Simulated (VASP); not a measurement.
Wanted: the native input for a VASP 6.6.1 run.

| Item | Value |
| --- | --- |
| Task | single point |
| Functional | r2SCAN |
| Potentials or basis | VASP PAW PBE potentials, release 64 (Sn_d, O) |
| Cutoff | 520 eV |
| k mesh | 8 × 8 × 8 |
| Occupations | gaussian, width 0.01 eV |
| Spin | no spin polarisation |
| Dipole correction | no |
| Further INCAR settings | ALGO = Normal; EDIFF = 1e-07; NBANDS = 20 |

The system is SnO2.

```
Sn O
1.0
     1.65655    0.95641    4.91773
    -1.65655    0.95641    4.91773
     0.00000   -1.91282    4.91773
Sn O
1 2
Direct
  0.50000 0.50000 0.50000
  0.23717 0.23717 0.23717
  0.76283 0.76283 0.76283
```

One way to write it, as run:

POSCAR

```
SnO2
1.0
    1.6565498395      0.9564094906      4.9177261137
   -1.6565498395      0.9564094906      4.9177261137
    0.0000000000     -1.9128189812      4.9177261137
Sn O
1 2
Direct
    0.5000000000      0.5000000000      0.5000000000
    0.2371700000      0.2371700000      0.2371700000
    0.7628300000      0.7628300000      0.7628300000
```

INCAR.step1

```
SYSTEM = SnO2
PREC = Accurate
ENCUT = 520
ISMEAR = 0
SIGMA = 0.01
LREAL = .False.
LASPH = .True.
NELM = 80
NBANDS = 20
GGA = PE
ALGO = Normal
EDIFF = 1E-4
LWAVE = .True.
LCHARG = .False.
```

INCAR.step2

```
SYSTEM = SnO2
PREC = Accurate
ENCUT = 520
EDIFF = 1E-7
ISMEAR = 0
SIGMA = 0.01
LREAL = .False.
LASPH = .True.
NELM = 80
ALGO = Normal
ISIF = 2
LWAVE = .False.
LCHARG = .False.
METAGGA = R2SCAN
LMIXTAU = .True.
NBANDS = 20
ISTART = 1
```

KPOINTS

```
regular mesh
0
Gamma
  8 8 8
  0 0 0
```

Potentials or basis: VASP PAW PBE potentials, release 64 (Sn_d, O).

Run with:

```console
$ cat potpaw_PBE.64/Sn_d/POTCAR potpaw_PBE.64/O/POTCAR > POTCAR
$ cp INCAR.step1 INCAR
$ mpirun -np 1 vasp_std > vasp.out
$ cp INCAR.step2 INCAR
$ mpirun -np 1 vasp_std > vasp.out
```

Results of the run:

```json
{
  "Pressure": "-14.6 GPa",
  "Largest force": "1.222 eV/Å",
  "Band gap on the k mesh": "1.95 eV (least direct gap 2.01 eV)"
}
```

Caveat: the stress differs along the axes, from -17 to -11 GPa; the PAW data sets were made with another functional, which shifts forces and pressure a little; spin-orbit coupling is left out, which moves the levels of the heavy elements.

Wall time 7.2 min on 1 thread of Intel(R) Xeon(R) Platinum 8559C (Emerald Rapids), with other jobs on the host, peak memory 0.28 GiB.
